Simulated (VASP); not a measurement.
Write the native input for VASP 6.6.1 that does the following.

- Task: single point
- Functional: PBE
- Potentials or basis: VASP PAW PBE potentials, release 64 (Zn, O)
- Cutoff: 600 eV
- k mesh: 3 × 3 × 4
- Occupations: gaussian, width 0.2 eV
- Spin: no spin polarisation
- Dipole correction: no
- Further INCAR settings: ALGO = Normal; EDIFF = 1e-06; NBANDS = 48

The structure of Zn6O lies in POSCAR:

```
Zn6O
1.0
    5.0177287655     -0.0000000026      0.0000000000
   -2.5088643805      4.3454805815      0.0000000000
    0.0000000000      0.0000000000      5.4457633710
Zn O
6 1
Direct
    0.5000000000      0.0000000000      0.5000000000
    0.0000000000      0.5000000000      0.5000000000
    0.5000000000      0.5000000000      0.5000000000
    0.5000000000      0.0000000000      0.0000000000
    0.0000000000      0.5000000000      0.0000000000
    0.5000000000      0.5000000000      0.0000000000
    0.0000000000      0.0000000000      0.0000000000
```

The cell was generated, and may not be a known phase.

One way to write it, as run:

INCAR

```
ALGO = Normal ; EDIFF = 1E-6
ENCUT = 600 ; GGA = PE
GGA_COMPAT = F ; ISIF = 2
ISMEAR = 0 ; LASPH = T
LCHARG = F ; LREAL = F
LWAVE = F ; NBANDS = 48
NELM = 120 ; PREC = Accurate
SIGMA = 0.2
```

KPOINTS

```
k-points
0
Gamma
  3 3 4
```

Potentials or basis: VASP PAW PBE potentials, release 64 (Zn, O).

Launch:

```console
$ cat potpaw_PBE.64/Zn/POTCAR potpaw_PBE.64/O/POTCAR > POTCAR
$ mpirun -np 1 vasp_std > vasp.out
```

It gave:

```json
{
 "Pressure": "0.2 GPa",
 "Band gap on the k mesh": "zero (bands 39 and 40 overlap by 1.52 eV)"
}
```

Caveat: the k points lie up to 0.48 Å⁻¹ apart, too coarse for converged energies and pressures of a metal.

Run time: 96 s on 1 thread of Intel Xeon 8481C (shared host), peak memory 0.27 GiB.
